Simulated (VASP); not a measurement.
# MgCdTeS (P3m1) in VASP: a series of runs, part 2 of 2

VASP 6.6.1.

### 3 Relaxation of cell and atoms, PBE

This run uses another cell than the first one, of 26.85 Å³/atom.

File INCAR:

```
SYSTEM = MgCdTeS
PREC = Accurate ; ENCUT = 600
EDIFF = 1E-7 ; ISMEAR = 0
SIGMA = 0.02 ; LREAL = .False.
LASPH = .True. ; NELM = 120
ALGO = Normal ; ISIF = 3
LWAVE = .False. ; LCHARG = .False.
GGA = PE ; IBRION = 2
NSW = 100 ; EDIFFG = -0.01
GGA_COMPAT = .False. ; NELMIN = 4
```

File KPOINTS:

```
Automatic mesh
0
Gamma
  6 6 4
  0 0 0
```

File POSCAR:

```
MgCdTeS
1.0
    4.2068799246      0.0000000000      0.0000000000
   -2.1034399623      3.6432648853      0.0000000000
    0.0000000000      0.0000000000      7.0075373308
Mg Cd Te S
1 1 1 1
Direct
    0.3333333333      0.6666666667      0.9609502342
    0.0000000000      0.0000000000      0.4383722765
    0.6666666667      0.3333333333      0.6491841020
    0.0000000000      0.0000000000      0.0806913773
```

Potentials or basis: VASP PAW PBE potentials, release 64 (Mg, Cd, Te, S).

Started as:

```console
cat potpaw_PBE.64/Mg/POTCAR potpaw_PBE.64/Cd/POTCAR potpaw_PBE.64/Te/POTCAR potpaw_PBE.64/S/POTCAR > POTCAR
mpirun -np 1 vasp_std > vasp.out
```

OUTCAR:

```text
SYSTEM = MgCdTeS
   PREC = Accurate
   ENCUT = 600
   EDIFF = 1E-7
   ISMEAR = 0
   LREAL = .False.
   LASPH = .True.
   NELM = 120
   ISIF = 3
   GGA = PE
   IBRION = 2
   NSW = 100
   EDIFFG = -0.01
   NELMIN = 4

 ion  position               nearest neighbor table
   1  0.333  0.667  0.961-   4 2.57   4 2.57   4 2.57   3 3.27   3 3.27   3 3.27
   2  0.000  0.000  0.438-   4 2.51   3 2.84   3 2.84   3 2.84
   3  0.667  0.333  0.649-   2 2.84   2 2.84   2 2.84   1 3.27   1 3.27   1 3.27
   4  0.000  0.000  0.081-   2 2.51   1 2.57   1 2.57   1 2.57

  LATTYP: Found a hexagonal cell.
 ALAT       =     4.2068799246
 C/A-ratio  =     1.6657326704

  Lattice vectors:

 A1 = (   4.2068799246,   0.0000000000,   0.0000000000)
 A2 = (  -2.1034399623,   3.6432648853,   0.0000000000)
 A3 = (   0.0000000000,   0.0000000000,   7.0075373308)

Analysis of symmetry for initial positions (statically):
=====================================================================
 Subroutine PRICEL returns:
 Original cell was already a primitive cell.

 Routine SETGRP: Setting up the symmetry group for a
 hexagonal supercell.

 Subroutine GETGRP returns: Found  6 space group operations
 (whereof  6 operations were pure point group operations)
 out of a pool of 24 trial point group operations.

The static configuration has the point symmetry C_3v.

Analysis of symmetry for dynamics (positions and initial velocities):
=====================================================================
 Subroutine PRICEL returns:
 Original cell was already a primitive cell.

 Routine SETGRP: Setting up the symmetry group for a
 hexagonal supercell.

 Subroutine GETGRP returns: Found  6 space group operations
 (whereof  6 operations were pure point group operations)
 out of a pool of 24 trial point group operations.

The dynamic configuration has the point symmetry C_3v.

 Subroutine INISYM returns: Found  6 space group operations
 (whereof  6 operations are pure point group operations),
 and found     1 'primitive' translations

----------------------------------------------------------------------------------------

                                     Primitive cell

  volume of cell :     107.4030

  direct lattice vectors                    reciprocal lattice vectors
     4.206879925  0.000000000  0.000000000     0.237705858  0.137239541  0.000000000
    -2.103439962  3.643264885  0.000000000     0.000000000  0.274479082  0.000000000
     0.000000000  0.000000000  7.007537331     0.000000000  0.000000000  0.142703485

  length of vectors
     4.206879925  4.206879925  7.007537331     0.274479082  0.274479082  0.142703485

  position of ions in fractional coordinates (direct lattice)
     0.333333333  0.666666667  0.960950234
     0.000000000  0.000000000  0.438372276
     0.666666667  0.333333333  0.649184102
     0.000000000  0.000000000  0.080691377

  ion indices of the primitive-cell ions
   primitive index   ion index
                 1           1
                 2           2
                 3           3
                 4           4

----------------------------------------------------------------------------------------

 KPOINTS: Automatic mesh

Automatic generation of k-mesh.
 Grid dimensions read from file:
 generate k-points for:    6    6    4

 Generating k-lattice:

  Cartesian coordinates                     Fractional coordinates (reciprocal lattice)
     0.039617643  0.022873257  0.000000000     0.166666667  0.000000000  0.000000000
     0.000000000  0.045746514  0.000000000     0.000000000  0.166666667  0.000000000
     0.000000000  0.000000000  0.035675871     0.000000000  0.000000000  0.250000000

  Length of vectors
     0.045746514  0.045746514  0.035675871

  Shift w.r.t. Gamma in fractional coordinates (k-lattice)
     0.000000000  0.000000000  0.000000000

 Subroutine IBZKPT returns following result:
 ===========================================

 Found     24 irreducible k-points:

 Following reciprocal coordinates:
            Coordinates               Weight
  0.000000  0.000000  0.000000      1.000000
  0.166667 -0.000000  0.000000      6.000000
  0.333333  0.000000  0.000000      6.000000
  0.500000  0.000000  0.000000      3.000000
  0.166667  0.166667  0.000000      6.000000
  0.333333  0.166667  0.000000     12.000000
[... 16 lines left out ...]
  0.333333  0.166667  0.500000     12.000000
  0.333333  0.333333  0.500000      2.000000
   k-points           NKPTS =     24   k-points in BZ     NKDIM =     24   number of bands    NBANDS=     17
   number of dos      NEDOS =    301   number of ions     NIONS =      4
   total plane-waves  NPLWV =  72576
   dimension x,y,z NGX =    36 NGY =   36 NGZ =   56
   dimension x,y,z NGXF=    72 NGYF=   72 NGZF=  112
   ions per type =               1   1   1   1
   NGX,Y,Z   is equivalent  to a cutoff of  14.23, 14.23, 13.29 a.u.
   NGXF,Y,Z  is equivalent  to a cutoff of  28.45, 28.45, 26.57 a.u.
 SYSTEM =  MgCdTeS
   PREC   = accura    normal or accurate (medium, high low for compatibility)
   ISTART =      0    job   : 0-new  1-cont  2-samecut
   ICHARG =      2    charge: 1-file 2-atom 10-const
   ISPIN  =      1    spin polarized calculation?
   LNONCOLLINEAR =      F non collinear calculations
   LSORBIT =      F    spin-orbit coupling
   LASPH  =      T    aspherical Exc in radial PAW
   ENCUT  =  600.0 eV  44.10 Ry    6.64 a.u.   8.40  8.40 14.00*2*pi/ulx,y,z
   NELM   =    120;   NELMIN=  4; NELMDL= -5     # of ELM steps
   EDIFF  = 0.1E-06   stopping-criterion for ELM
   LREAL  =      F    real-space projection
   EDIFFG = -.1E-01   stopping-criterion for IOM
   NSW    =    100    number of steps for IOM
   IBRION =      2    ionic relax: 0-MD 1-quasi-New 2-CG
   NFREE  =      1    steps in history (QN), initial steepest desc. (CG)
   ISIF   =      3    stress and relaxation
   ISYM   =      2    0-nonsym 1-usesym 2-fastsym
   POTIM  = 0.5000    time-step for ionic-motion
   TEBEG  =    0.0;   TEEND  =   0.0 temperature during run
   PSTRESS=    0.0 pullay stress
   NELECT =      26.0000    total number of electrons
   NUPDOWN=      -1.0000    fix difference up-down
   EMIN   =  10.00;   EMAX   =-10.00  energy-range for DOS
   EFERMI =   0.00;   METHOD = LEGACY
   ISMEAR =     0;   SIGMA  =   0.02  broadening in eV -4-tet -1-fermi 0-gaus
   EFERMI_NEDOS =   21; number of points for ismear=-14 and -15
   IALGO  =     38    algorithm
   IMIX   =      4    mixing-type and parameters
     AMIX     =   0.40;   BMIX     =  1.00
     AMIX_MAG =   1.60;   BMIX_MAG =  1.00
  volume/ion in A,a.u.               =      26.85       181.20
  Fermi-wavevector in a.u.,A,eV,Ry     =   1.020298  1.928084 14.163784  1.041009
  Thomas-Fermi vector in A             =   2.153860
   LORBIT       =      0    0 simple, 1 ext, 2 COOP (PROOUT), +10 PAW based schemes
   GGA     = PE    functional components
   LHFCALC =     F    Hartree Fock is set to
   AEXX    =    0.0000 exact exchange contribution
   IVDW    =     0    specifies the selected vdW correction
   LEPSILON=     F    determine dielectric tensor
   LRPA    =     F    only Hartree local field effects (RPA)
 conjugate gradient relaxation of ions
 non-spin polarized calculation
 Gauss-broadening in eV      SIGMA  =   0.02
  energy-cutoff  :      600.00
  volume of cell :      107.40
 maximum number of plane-waves:      3628
 NGX is ok and might be reduce to    36
   NGX = 17   NGY = 17   NGZ = 27

--------------------------------------- Ionic step        1  -------------------------------------------

 number of electron      26.0000005 magnetization

 Free energy of the ion-electron system (eV)
  ---------------------------------------------------
  ext. energy  EPLUGINS =         0.00000000
  ---------------------------------------------------
  free energy    TOTEN  =       -12.58417074 eV

  energy without entropy =      -12.58417074  energy(sigma->0) =      -12.58417074

------------------------ aborting loop because EDIFF is reached ----------------------------------------

  FORCE on cell =-STRESS in cart. coord.  units (eV):
  Direction    XX          YY          ZZ          XY          YZ          ZX
  --------------------------------------------------------------------------------------
  -------------------------------------------------------------------------------------
  Total        0.0063551      0.0063551      0.0610720      0.0000000      0.0000000      0.0000000
  in kB        0.0948015      0.0948015      0.9110374      0.0000000      0.0000000      0.0000000
  external PRESSURE =       0.3668801 kB  Pullay stress =       0.0000000 kB
[... 137 lines left out ...]
  energy  without entropy=      -12.5842994780  energy(sigma->0) =      -12.58429948

--------------------------------------- Ionic step        5  -------------------------------------------

 number of electron      26.0000005 magnetization

 Free energy of the ion-electron system (eV)
  ---------------------------------------------------
  ext. energy  EPLUGINS =         0.00000000
  ---------------------------------------------------
  free energy    TOTEN  =       -12.58434221 eV

  energy without entropy =      -12.58434221  energy(sigma->0) =      -12.58434221

 E-fermi :   3.3172     XC(G=0):  -8.8816

 val. band max:        3.1827650225   @ k =   0.0000   0.0000   0.0000
 cond. band min:       4.0146908084   @ k =   0.0000   0.0000   0.0000
 fundamental gap:      0.8319257859
 Fermi energy:         3.3172236471

 k-point     1 :       0.0000    0.0000    0.0000
  band No.  band energies     occupation
      1      -9.5603      2.00000
      2      -7.9125      2.00000
      3      -5.2758      2.00000
      4      -5.2758      2.00000
      5      -5.1652      2.00000
      6      -5.1096      2.00000
[... 9 lines left out ...]
     16       8.2296      0.00000
     17       8.4141      0.00000
[... 489 lines left out ...]
  FREE ENERGIE OF THE ION-ELECTRON SYSTEM (eV)
  ---------------------------------------------------
  free  energy   TOTEN  =       -12.5843422119 eV

  energy  without entropy=      -12.5843422119  energy(sigma->0) =      -12.58434221

 reached required accuracy - stopping structural energy minimisation
```

Run time: 3.6 min. Hardware: 1 thread of Intel Xeon 8259CL, shared host; peak memory 0.32 GiB.

Results:

```yaml
Free_energy: -12.5843 eV
Relaxed_volume: 26.86 Å³/atom
Relaxed_cell: a = 4.206 Å, b = 4.206 Å, c = 7.012 Å, α = 90.00°, β = 90.00°, γ = 120.00°
Space_group_after_relaxing_to_0.1_Å: P3m1 (No. 156)
Energy_gained_by_relaxing: 0.0 meV/atom
Ionic_steps: 5
Pressure_after_relaxing: 0.0 GPa
Largest_force_after_relaxing: 0.007 eV/Å
Band_gap_on_the_k_mesh: 0.83 eV
```

Forces in eV/Å, atoms in the order of the input:
```
Mg   0.000  0.000  0.002
Cd   0.000  0.000 -0.007
Te   0.000  0.000  0.006
S    0.000  0.000  0.000
```

Step by step:
```csv
step,energy change (eV),largest force (eV/Å),pressure (GPa),volume (Å³)
1,0.0000,0.0402,0.04,107.40
2,-0.0001,0.0175,-0.02,107.50
3,-0.0001,0.0140,-0.05,107.55
4,-0.0001,0.0132,-0.05,107.54
5,-0.0002,0.0070,-0.01,107.44
```

Final structure:
```cif
data_structure
_symmetry_space_group_name_H-M 'P 1'
_symmetry_Int_Tables_number 1
_cell_length_a 4.2062
_cell_length_b 4.2062
_cell_length_c 7.0123
_cell_angle_alpha 90.000
_cell_angle_beta 90.000
_cell_angle_gamma 120.000
_cell_volume 107.44
loop_
_atom_site_label
_atom_site_type_symbol
_atom_site_fract_x
_atom_site_fract_y
_atom_site_fract_z
_atom_site_occupancy
Mg1 Mg 0.33333 0.66667 0.96118 1
Cd1 Cd 0.00000 0.00000 0.43819 1
Te1 Te 0.66667 0.33333 0.64967 1
S1 S 0.00000 0.00000 0.08016 1
```

Caveat: spin-orbit coupling is left out, which moves the levels of the heavy elements. A k mesh can miss the band edges.
